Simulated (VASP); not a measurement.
# Be2WN3: relaxation of cell and atoms with PBE

The system is Be2WN3.

```
CELL_PARAMETERS angstrom
4.05049 0.00000 0.00000
-2.02524 3.50782 0.00000
0.00000 0.00000 5.00196
ATOMIC_POSITIONS crystal
Be 0.33333 0.66667 0.30685
Be 0.66667 0.33333 0.69315
W 0.00000 0.00000 0.50000
N 0.50000 0.00000 0.50000
N 0.00000 0.50000 0.50000
N 0.50000 0.50000 0.50000
```

The cell was generated, and may not be a known phase.

```json
{"Program": "VASP 6.6.1", "Task": "relaxation of cell and atoms", "Functional": "PBE", "Potentials or basis": "VASP PAW PBE potentials, release 64 (Be, W_sv, N)", "Cutoff": "600 eV", "k mesh": "3 × 3 × 3", "Occupations": "gaussian, width 0.15 eV", "Spin": "no spin polarisation", "Dipole correction": "no", "Further INCAR settings": "ALGO = Normal; EDIFF = 1e-07; IBRION = 2; EDIFFG = -0.08; NSW = 36; ISIF = 3"}
```

- Relaxed volume: 8.22 Å³/atom
- Relaxed cell: a = 5.049 Å, b = 5.049 Å, c = 2.235 Å, α = 90.00°, β = 90.00°, γ = 120.00°
- Space group after relaxing (to 0.1 Å): P-3m1 (No. 164)
- Pressure after relaxing: 0.3 GPa
- Largest force after relaxing: 0.019 eV/Å
- Band gap on the k mesh: zero (an odd number of electrons rules out a gap without spin polarisation)

Forces on the atoms (eV/Å):
```
Be   0.000  0.000 -0.019
Be   0.000  0.000  0.019
W    0.000  0.000  0.000
N    0.000  0.000  0.000
N    0.000  0.000  0.000
N    0.000  0.000  0.000
```

Stress tensor (GPa, compression positive):
```
0.31 0.00 0.00
0.00 0.31 0.00
0.00 0.00 0.42
```

Final structure:
```
CELL_PARAMETERS angstrom
5.04904 0.00000 0.00000
-2.52452 4.37260 0.00000
0.00000 0.00000 2.23457
ATOMIC_POSITIONS crystal
Be 0.33333 0.66667 0.13700
Be 0.66667 0.33333 0.86300
W 0.00000 0.00000 0.50000
N 0.50000 0.00000 0.50000
N 0.00000 0.50000 0.50000
N 0.50000 0.50000 0.50000
```

Levels at points of the mesh, in eV from the Fermi level:
| k point | band 14 | band 15 | band 16 | band 17 | band 18 | band 19 |
| --- | --- | --- | --- | --- | --- | --- |
| (0.00, 0.00, 0.00) | -0.75 | -0.28 | -0.28 | 0.33 | 1.63 | 2.72 |

Wall time 6.3 min on 1 thread of Intel Xeon 8481C, on a shared host, peak memory 0.22 GiB.

Caveat: the k points lie up to 0.94 Å⁻¹ apart in the final cell, too coarse for converged energies and pressures of a metal; the volume moved by over 15 % at a fixed basis, so the end points are rough; spin-orbit coupling is left out, which moves the levels of the heavy elements; an odd number of electrons without spin polarisation forces a metal; a magnetic or distorted state may lie lower.
